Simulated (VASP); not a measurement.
# AlIn5N6 (P-3m1) in VASP: further runs

AlIn5N6 is run at these levels: PBE; tasks: single point, relaxation of cell and atoms.

Everything below comes from runs of VASP 6.6.1. Logs are shortened: lines on timing, memory, paths and dates and some standing lists are left out, and cuts for length are marked.

**1. The cell of the first run**

It takes space group P-3m1 (No. 164, trigonal). The conventional cell has a = 3.253 Å, b = 3.253 Å, c = 16.039 Å, α = 90.00°, β = 90.00°, γ = 120.00°. Within 2.9 Å of Al (site symmetry -3m) lie 6 N at 2.17 Å. In (site symmetry 3m) has 6 N at 2.33 Å within 3.1 Å. In (site symmetry -3m) has 6 N at 2.33 Å within 3.1 Å. In (site symmetry 3m) has 6 N at 2.33 to 2.36 Å and 3 Al at 3.15 Å and 9 In at 3.25 to 3.33 Å within 3.4 Å. Within 3.1 Å of N (site symmetry 3m) lie 6 In at 2.33 Å. N (site symmetry 3m) has 6 In at 2.33 Å within 3.1 Å. N (site symmetry 3m) has 3 Al at 2.17 Å and 3 In at 2.36 Å and 3 N at 2.89 Å within 2.9 Å.

**2. Single point, PBE**

File INCAR:

```
SYSTEM = AlIn5N6
PREC = Accurate
ENCUT = 600
EDIFF = 1E-6
ISMEAR = 0
SIGMA = 0.1
LREAL = .FALSE.
LASPH = .TRUE.
NELM = 120
ALGO = Normal
ISIF = 2
LWAVE = .FALSE.
LCHARG = .FALSE.
GGA = PE
NBANDS = 61
GGA_COMPAT = .FALSE.
```

File KPOINTS:

```
Automatic mesh
0
G
  6 6 1
  0 0 0
```

File POSCAR:

```
AlIn5N6
1.0
    3.2531206653     -0.0000000026      0.0000000000
   -1.6265603304      2.8172851390      0.0000000000
    0.0000000000      0.0000000000     16.0389184900
Al In N
1 5 6
Direct
    0.0000000000      0.0000000000      0.0000000000
    0.6666666667      0.3333333333      0.6712782142
    0.0000000000      0.0000000000      0.5000000000
    0.3333333333      0.6666666667      0.3287217858
    0.6666666667      0.3333333333      0.1573073008
    0.3333333333      0.6666666667      0.8426926992
    0.0000000000      0.0000000000      0.7570342459
    0.3333333333      0.6666666667      0.5856939238
    0.6666666667      0.3333333333      0.4143060762
    0.0000000000      0.0000000000      0.2429657541
    0.3333333333      0.6666666667      0.0682928982
    0.6666666667      0.3333333333      0.9317071018
```

Potentials or basis: VASP PAW PBE potentials, release 64 (Al, In_d, N).

The run is started by

```sh
cat potpaw_PBE.64/Al/POTCAR potpaw_PBE.64/In_d/POTCAR potpaw_PBE.64/N/POTCAR > POTCAR
mpirun -np 1 vasp_std > vasp.out
```

OUTCAR:

```text
SYSTEM = AlIn5N6
   PREC = Accurate
   ENCUT = 600
   EDIFF = 1E-6
   ISMEAR = 0
   LREAL = .FALSE.
   LASPH = .TRUE.
   NELM = 120
   ISIF = 2
   GGA = PE

 ion  position               nearest neighbor table
   1  0.000  0.000  0.000-  11 2.17  12 2.17  11 2.17  12 2.17  12 2.17  11 2.17   5 3.15   6 3.15
                             6 3.15   5 3.15   6 3.15   5 3.15
   2  0.667  0.333  0.671-   8 2.33   8 2.33   8 2.33   7 2.33   7 2.33   7 2.33   3 3.33   3 3.33
                             3 3.33   6 3.33   6 3.33   6 3.33
   3  0.000  0.000  0.500-   8 2.33   9 2.33   8 2.33   9 2.33   9 2.33   8 2.33   2 3.33   4 3.33
                             4 3.33   2 3.33   4 3.33   2 3.33
   4  0.333  0.667  0.329-   9 2.33   9 2.33   9 2.33  10 2.33  10 2.33  10 2.33   3 3.33   3 3.33
                             3 3.33   5 3.33   5 3.33   5 3.33
   5  0.667  0.333  0.157-  10 2.33  10 2.33  10 2.33  11 2.36  11 2.36  11 2.36   1 3.15   1 3.15
                             1 3.15   4 3.33   4 3.33   4 3.33
   6  0.333  0.667  0.843-   7 2.33   7 2.33   7 2.33  12 2.36  12 2.36  12 2.36   1 3.15   1 3.15
                             1 3.15   2 3.33   2 3.33   2 3.33
   7  0.000  0.000  0.757-   6 2.33   6 2.33   6 2.33   2 2.33   2 2.33   2 2.33
   8  0.333  0.667  0.586-   2 2.33   2 2.33   2 2.33   3 2.33   3 2.33   3 2.33
   9  0.667  0.333  0.414-   4 2.33   4 2.33   4 2.33   3 2.33   3 2.33   3 2.33
  10  0.000  0.000  0.243-   5 2.33   5 2.33   5 2.33   4 2.33   4 2.33   4 2.33
  11  0.333  0.667  0.068-   1 2.17   1 2.17   1 2.17   5 2.36   5 2.36   5 2.36
  12  0.667  0.333  0.932-   1 2.17   1 2.17   1 2.17   6 2.36   6 2.36   6 2.36

  LATTYP: Found a hexagonal cell.
 ALAT       =     3.2531206653
 C/A-ratio  =     4.9303177288

  Lattice vectors:

 A1 = (   3.2531206653,  -0.0000000026,   0.0000000000)
 A2 = (  -1.6265603304,   2.8172851390,   0.0000000000)
 A3 = (   0.0000000000,   0.0000000000,  16.0389184900)

Analysis of symmetry for initial positions (statically):
=====================================================================
 Subroutine PRICEL returns:
 Original cell was already a primitive cell.

 Routine SETGRP: Setting up the symmetry group for a
 hexagonal supercell.

 Subroutine GETGRP returns: Found 12 space group operations
 (whereof 12 operations were pure point group operations)
 out of a pool of 24 trial point group operations.

The static configuration has the point symmetry D_3d.

Analysis of symmetry for dynamics (positions and initial velocities):
=====================================================================
 Subroutine PRICEL returns:
 Original cell was already a primitive cell.

 Routine SETGRP: Setting up the symmetry group for a
 hexagonal supercell.

 Subroutine GETGRP returns: Found 12 space group operations
 (whereof 12 operations were pure point group operations)
 out of a pool of 24 trial point group operations.

The dynamic configuration has the point symmetry D_3d.

 Subroutine INISYM returns: Found 12 space group operations
 (whereof 12 operations are pure point group operations),
 and found     1 'primitive' translations

----------------------------------------------------------------------------------------

                                     Primitive cell

  volume of cell :     146.9962

  direct lattice vectors                    reciprocal lattice vectors
     3.253120665 -0.000000003  0.000000000     0.307397144  0.177475823  0.000000000
    -1.626560330  2.817285139  0.000000000     0.000000000  0.354951647  0.000000000
     0.000000000  0.000000000 16.038918490     0.000000000  0.000000000  0.062348344

  length of vectors
     3.253120665  3.253120665 16.038918490     0.354951647  0.354951647  0.062348344

  position of ions in fractional coordinates (direct lattice)
     0.000000000  0.000000000  0.000000000
     0.666666667  0.333333333  0.671278214
     0.000000000  0.000000000  0.500000000
     0.333333333  0.666666667  0.328721786
     0.666666667  0.333333333  0.157307301
     0.333333333  0.666666667  0.842692699
     0.000000000  0.000000000  0.757034246
     0.333333333  0.666666667  0.585693924
     0.666666667  0.333333333  0.414306076
     0.000000000  0.000000000  0.242965754
     0.333333333  0.666666667  0.068292898
     0.666666667  0.333333333  0.931707102

  ion indices of the primitive-cell ions
   primitive index   ion index
                 1           1
                 2           2
                 3           3
                 4           4
                 5           5
                 6           6
                 7           7
                 8           8
                 9           9
                10          10
                11          11
                12          12

----------------------------------------------------------------------------------------

 KPOINTS: Automatic mesh

Automatic generation of k-mesh.
 Grid dimensions read from file:
 generate k-points for:    6    6    1

 Generating k-lattice:

  Cartesian coordinates                     Fractional coordinates (reciprocal lattice)
     0.051232857  0.029579304  0.000000000     0.166666667  0.000000000  0.000000000
     0.000000000  0.059158608  0.000000000     0.000000000  0.166666667  0.000000000
     0.000000000  0.000000000  0.062348344     0.000000000  0.000000000  1.000000000

  Length of vectors
     0.059158608  0.059158608  0.062348344

  Shift w.r.t. Gamma in fractional coordinates (k-lattice)
     0.000000000  0.000000000  0.000000000

 Subroutine IBZKPT returns following result:
 ===========================================

 Found      7 irreducible k-points:

 Following reciprocal coordinates:
            Coordinates               Weight
  0.000000  0.000000  0.000000      1.000000
  0.166667 -0.000000  0.000000      6.000000
  0.333333 -0.000000  0.000000      6.000000
  0.500000 -0.000000  0.000000      3.000000
  0.166667  0.166667  0.000000      6.000000
  0.333333  0.166667  0.000000     12.000000
  0.333333  0.333333  0.000000      2.000000
   k-points           NKPTS =      7   k-points in BZ     NKDIM =      7   number of bands    NBANDS=     61
   number of dos      NEDOS =    301   number of ions     NIONS =     12
   total plane-waves  NPLWV = 100352
   dimension x,y,z NGX =    28 NGY =   28 NGZ =  128
   dimension x,y,z NGXF=    56 NGYF=   56 NGZF=  256
   ions per type =               1   5   6
   NGX,Y,Z   is equivalent  to a cutoff of  14.31, 14.31, 13.27 a.u.
   NGXF,Y,Z  is equivalent  to a cutoff of  28.62, 28.62, 26.53 a.u.
 SYSTEM =  AlIn5N6
   PREC   = accura    normal or accurate (medium, high low for compatibility)
   ISTART =      0    job   : 0-new  1-cont  2-samecut
   ICHARG =      2    charge: 1-file 2-atom 10-const
   ISPIN  =      1    spin polarized calculation?
   LNONCOLLINEAR =      F non collinear calculations
   LSORBIT =      F    spin-orbit coupling
   LASPH  =      T    aspherical Exc in radial PAW
   ENCUT  =  600.0 eV  44.10 Ry    6.64 a.u.   6.50  6.50 32.03*2*pi/ulx,y,z
   NELM   =    120;   NELMIN=  2; NELMDL= -5     # of ELM steps
   EDIFF  = 0.1E-05   stopping-criterion for ELM
   LREAL  =      F    real-space projection
   EDIFFG = 0.1E-04   stopping-criterion for IOM
   NSW    =      0    number of steps for IOM
   IBRION =     -1    ionic relax: 0-MD 1-quasi-New 2-CG
   NFREE  =      0    steps in history (QN), initial steepest desc. (CG)
   ISIF   =      2    stress and relaxation
   ISYM   =      2    0-nonsym 1-usesym 2-fastsym
   POTIM  = 0.5000    time-step for ionic-motion
   TEBEG  =    0.0;   TEEND  =   0.0 temperature during run
   PSTRESS=    0.0 pullay stress
   NELECT =      98.0000    total number of electrons
   NUPDOWN=      -1.0000    fix difference up-down
   EMIN   =  10.00;   EMAX   =-10.00  energy-range for DOS
   EFERMI =   0.00;   METHOD = LEGACY
   ISMEAR =     0;   SIGMA  =   0.10  broadening in eV -4-tet -1-fermi 0-gaus
   EFERMI_NEDOS =   21; number of points for ismear=-14 and -15
   IALGO  =     38    algorithm
   IMIX   =      4    mixing-type and parameters
     AMIX     =   0.40;   BMIX     =  1.00
     AMIX_MAG =   1.60;   BMIX_MAG =  1.00
  volume/ion in A,a.u.               =      12.25        82.66
  Fermi-wavevector in a.u.,A,eV,Ry     =   1.430150  2.702591 27.828380  2.045328
  Thomas-Fermi vector in A             =   2.550026
   LORBIT       =      0    0 simple, 1 ext, 2 COOP (PROOUT), +10 PAW based schemes
   GGA     = PE    functional components
   LHFCALC =     F    Hartree Fock is set to
   AEXX    =    0.0000 exact exchange contribution
   IVDW    =     0    specifies the selected vdW correction
   LEPSILON=     F    determine dielectric tensor
   LRPA    =     F    only Hartree local field effects (RPA)
 non-spin polarized calculation
 Gauss-broadening in eV      SIGMA  =   0.10
  energy-cutoff  :      600.00
  volume of cell :      147.00
 maximum number of plane-waves:      4961
 NGX is ok and might be reduce to    28
   NGX = 13   NGY = 13   NGZ = 65

 number of electron      98.0000008 magnetization

 Free energy of the ion-electron system (eV)
  ---------------------------------------------------
  ext. energy  EPLUGINS =         0.00000000
  ---------------------------------------------------
  free energy    TOTEN  =       -64.89730791 eV

  energy without entropy =      -64.89650043  energy(sigma->0) =      -64.89690417

 E-fermi :   9.2185     XC(G=0): -11.9710

 val. band max:        9.0550685474   @ k =   0.0000   0.0000   0.0000
 cond. band min:       9.3416299898   @ k =   0.0000   0.0000   0.0000
 fundamental gap:      0.2865614425
 Fermi energy:         9.2184750778

 k-point     1 :       0.0000    0.0000    0.0000
  band No.  band energies     occupation
      1      -6.5084      2.00000
      2      -6.1439      2.00000
      3      -6.0558      2.00000
      4      -5.2026      2.00000
      5      -5.0647      2.00000
      6      -4.8549      2.00000
[... 437 lines left out ...]
     60      16.1396      0.00000
     61      16.2683      0.00000

------------------------ aborting loop because EDIFF is reached ----------------------------------------

  FORCE on cell =-STRESS in cart. coord.  units (eV):
  Direction    XX          YY          ZZ          XY          YZ          ZX
  --------------------------------------------------------------------------------------
  -------------------------------------------------------------------------------------
  Total        0.0550801      0.0550801      0.0550274     -0.0000000     -0.0000000      0.0000000
  in kB        0.6003425      0.6003425      0.5997686     -0.0000000     -0.0000000      0.0000000
  external PRESSURE =       0.6001512 kB  Pullay stress =       0.0000000 kB

 VOLUME and BASIS-vectors are now :
 -----------------------------------------------------------------------------
  energy-cutoff  :      600.00
  volume of cell :      147.00
      direct lattice vectors                 reciprocal lattice vectors
     3.253120665 -0.000000003  0.000000000     0.307397144  0.177475823  0.000000000
    -1.626560330  2.817285139  0.000000000     0.000000000  0.354951647  0.000000000
     0.000000000  0.000000000 16.038918490     0.000000000  0.000000000  0.062348344

 POSITION                                       TOTAL-FORCE (eV/Angst)
 -----------------------------------------------------------------------------------
      0.00000      0.00000      0.00000         0.000000     -0.000000     -0.000000
      1.62656      0.93910     10.76658        -0.000000     -0.000000      0.001804
      0.00000      0.00000      8.01946         0.000000     -0.000000     -0.000000
      0.00000      1.87819      5.27234         0.000000      0.000000     -0.001804
      1.62656      0.93910      2.52304         0.000000     -0.000000     -0.003957
      0.00000      1.87819     13.51588        -0.000000      0.000000      0.003957
      0.00000      0.00000     12.14201         0.000000      0.000000      0.000771
      0.00000      1.87819      9.39390        -0.000000     -0.000000      0.000243
      1.62656      0.93910      6.64502         0.000000     -0.000000     -0.000243
      0.00000      0.00000      3.89691         0.000000     -0.000000     -0.000771
      0.00000      1.87819      1.09534        -0.000000      0.000000     -0.015966
      1.62656      0.93910     14.94357         0.000000     -0.000000      0.015966
 -----------------------------------------------------------------------------------
    total drift:                                0.000000     -0.000000     -0.000000

  FREE ENERGIE OF THE ION-ELECTRON SYSTEM (eV)
  ---------------------------------------------------
  free  energy   TOTEN  =       -64.8973079137 eV

  energy  without entropy=      -64.8965004255  energy(sigma->0) =      -64.89690417
```

Run time: 2.7 min. Hardware: 1 thread of Oxide Virtual Turin-like, shared host; peak memory 0.3 GiB.

Results:

```yaml
Free_energy: -64.8973 eV
Pressure: 0.1 GPa
Largest_force: 0.016 eV/Å
Band_gap_on_the_k_mesh: 0.29 eV
```

Forces in eV/Å, atoms in the order of the input:
```
Al   0.000  0.000  0.000
In   0.000  0.000  0.002
In   0.000  0.000  0.000
In   0.000  0.000 -0.002
In   0.000  0.000 -0.004
In   0.000  0.000  0.004
N    0.000  0.000  0.001
N    0.000  0.000  0.000
N    0.000  0.000  0.000
N    0.000  0.000 -0.001
N    0.000  0.000 -0.016
N    0.000  0.000  0.016
```

Caveat: semilocal functionals underestimate gaps, and a narrow one can read as zero; spin-orbit coupling is left out, which moves the levels of the heavy elements. A k mesh can miss the band edges.

**3. Single point, PBE**

This run uses another cell than the first one, of 17.07 Å³/atom.

File INCAR:

```
PREC = Accurate
ENCUT = 600
EDIFF = 1E-6
ISMEAR = 0
SIGMA = 0.1
LREAL = False
LASPH = True
NELM = 120
ALGO = Normal
ISIF = 2
LWAVE = False
LCHARG = False
GGA = PE
NBANDS = 61
GGA_COMPAT = False
```

File KPOINTS:

```
regular mesh
0
Gamma
  6 6 1
```

File POSCAR:

```
AlIn5N6
1.0
    3.6414908500      0.0000000000      0.0000000000
   -1.8207454200      3.1536235800      0.0000000000
    0.0000000000      0.0000000000     17.8395889700
Al In N
1 5 6
Direct
    0.0000000000      0.0000000000      0.0000000000
    0.6666666700      0.3333333300      0.6666666700
    0.0000000000      0.0000000000      0.5000000000
    0.3333333300      0.6666666700      0.3333333300
    0.6666666700      0.3333333300      0.1666666700
    0.3333333300      0.6666666700      0.8333333300
    0.0000000000      0.0000000000      0.7500000000
    0.3333333300      0.6666666700      0.5833333300
    0.6666666700      0.3333333300      0.4166666700
    0.0000000000      0.0000000000      0.2500000000
    0.3333333300      0.6666666700      0.0833333300
    0.6666666700      0.3333333300      0.9166666700
```

Potentials or basis: VASP PAW PBE potentials, release 64 (Al, In_d, N).

The run is started by

```sh
cat potpaw_PBE.64/Al/POTCAR potpaw_PBE.64/In_d/POTCAR potpaw_PBE.64/N/POTCAR > POTCAR
mpirun -np 1 vasp_std > vasp.out
```

Run time: 4.1 min. Hardware: 1 thread of Oxide Virtual Turin-like, shared host; peak memory 0.36 GiB.

It converged, with:

```
Free energy            : -58.5149 eV
Pressure               : -24.2 GPa
Largest force          : 0.846 eV/Å
Band gap on the k mesh : zero (bands 49 and 50 overlap by 0.06 eV)
```

Forces in eV/Å, atoms in the order of the input:
```
Al   0.000  0.000  0.000
In   0.000  0.000  0.005
In   0.000  0.000  0.000
In   0.000  0.000 -0.005
In   0.000  0.000 -0.202
In   0.000  0.000  0.202
N    0.000  0.000  0.003
N    0.000  0.000 -0.002
N    0.000  0.000  0.002
N    0.000  0.000 -0.003
N    0.000  0.000 -0.846
N    0.000  0.000  0.846
```

Levels at points of the mesh, in eV from the Fermi level:
| k point | band 46 | band 47 | band 48 | band 49 | band 50 | band 51 | band 52 | band 53 |
| --- | --- | --- | --- | --- | --- | --- | --- | --- |
| (0.00, 0.00, 0.00) | -0.24 | -0.11 | -0.11 | -0.09 | -0.09 | 0.91 | 0.91 | 2.17 |
| (0.50, 0.00, 0.00) | -0.73 | -0.61 | -0.52 | -0.11 | -0.11 | 0.93 | 0.95 | 2.58 |

Caveat: the cell stands under tension; semilocal functionals underestimate gaps, and a narrow one can read as zero; spin-orbit coupling is left out, which moves the levels of the heavy elements.

(Continued in part 2 of 2.)

The gap in the log of VASP goes by the Fermi energy; the results here count the filled bands.